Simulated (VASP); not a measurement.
Here is a VASP 6.6.1 calculation.

Contents of INCAR:

```
SYSTEM = MgS
ALGO = Normal
EDIFF = 1E-6
ENCUT = 600
GGA = PE
GGA_COMPAT = .False.
ISIF = 2
ISMEAR = 0
LASPH = .True.
LCHARG = .True.
LELF = .True.
LREAL = .False.
LVHAR = .True.
LWAVE = .False.
NBANDS = 11
NELM = 120
PREC = Accurate
SIGMA = 0.05
```

The input KPOINTS:

```
k-points
0
Gamma
  8 8 8
  0 0 0
```

Contents of POSCAR:

```
MgS
1.0
    0.0000000000      2.5626252500      2.6796995000
    2.5626252500      0.0000000000      2.6796995000
    2.5626252500      2.5626252500      0.0000000000
Mg S
1 1
Direct
    0.0000000000      0.0000000000      0.0000000000
    0.5000000000      0.5000000000      0.5000000000
```

Potentials or basis: VASP PAW PBE potentials, release 64 (Mg, S).

The run is started by

```console
$ cat potpaw_PBE.64/Mg/POTCAR potpaw_PBE.64/S/POTCAR > POTCAR
$ mpirun -np 1 vasp_std > vasp.out
```

Q: Predict the band gap on the k mesh.

A: 2.60 eV (least direct gap 3.60 eV).

Q: Estimate the pressure.

A: 1.3 GPa.

Stress tensor (GPa, compression positive):
```
 2.73  0.00  0.00
 0.00  2.73  0.00
 0.00  0.00 -1.71
```

Caveat: the cell differs from its parent crystal (strain -0.015 along x and y, +0.030 along z). A k mesh can miss the band edges.

The PBE single point behind this (2 atoms in its input) took 23 s (wall time) on one MPI rank of Intel Xeon Platinum 8375C (Ice Lake). The host was shared with other jobs.
